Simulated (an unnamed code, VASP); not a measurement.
# CoPtO2: VASP beside the unnamed code

```
CELL_PARAMETERS angstrom
2.81018 0.00000 0.00000
-1.40509 2.43369 0.00000
0.35393 0.00000 17.69662
ATOMIC_POSITIONS crystal
Co 0.66667 0.33333 0.83333
Co 0.33333 0.66667 0.16667
Co 0.00000 0.00000 0.50000
Pt 0.00000 0.00000 0.00000
Pt 0.66667 0.33333 0.33333
Pt 0.33333 0.66667 0.66667
O 0.99516 0.99998 0.88769
O 0.33817 0.66669 0.77897
O 0.66183 0.33331 0.22103
O 0.00484 0.00002 0.11231
O 0.32849 0.66664 0.55436
O 0.67151 0.33336 0.44564
```

Change from the starting cell: shear of c along a, cell held, atoms relaxed: +2.0 %.

Alike in both runs: functional PBEsol; k mesh 12 × 12 × 2; occupations gaussian, width 0.1 eV; no spin polarisation.

The unnamed code relaxed the structure, and its values are those at the end. VASP's run is a single point on that final structure, the one shown.

```csv
,VASP,unnamed code
version,VASP 6.6.1,unnamed code
potentials or method,"VASP PAW PBE potentials, release 64 (Co, Pt, O), cutoff 520 eV","scalar-relativistic, plane waves, PAW"
valence electrons in the cell,93,141
```

VASP gave:

- gap on the k mesh at the Fermi level (eV): none
- pressure (GPa): 0.4
- rms of the force components (eV/Å): 0.003

Task: Estimate the unnamed code's values.

Result: gap on the k mesh at the Fermi level (eV): none; pressure (GPa): 0.3; rms of the force components (eV/Å): 0.000.

VASP's potentials were made for PBE, not for PBEsol. A gap of «none» marks a metal or a gap that the smearing closes. With one functional, cell and mesh, what is left measures potentials, basis and numerics. VASP's potentials hold 93 valence electrons a cell and the unnamed code's 141, so a difference there can come from the potentials and not from the codes. The unnamed code's warnings: stress scf threshold loose.

Spin-orbit coupling is off throughout.

How long it took:

- unnamed code: 153 s of wall time on 1 thread of an Intel Xeon 6975P-C (Granite Rapids), started by `dft run input.yaml --threads 1 --pin off --max-ram 2560MiB --backend cpu --events-out ev --progress --plain --runs-dir out`.

Each run was timed once on a host shared with other jobs, which can slow it. The unnamed code's time covers its whole relaxation, of 4 steps. The unnamed code was a development build.
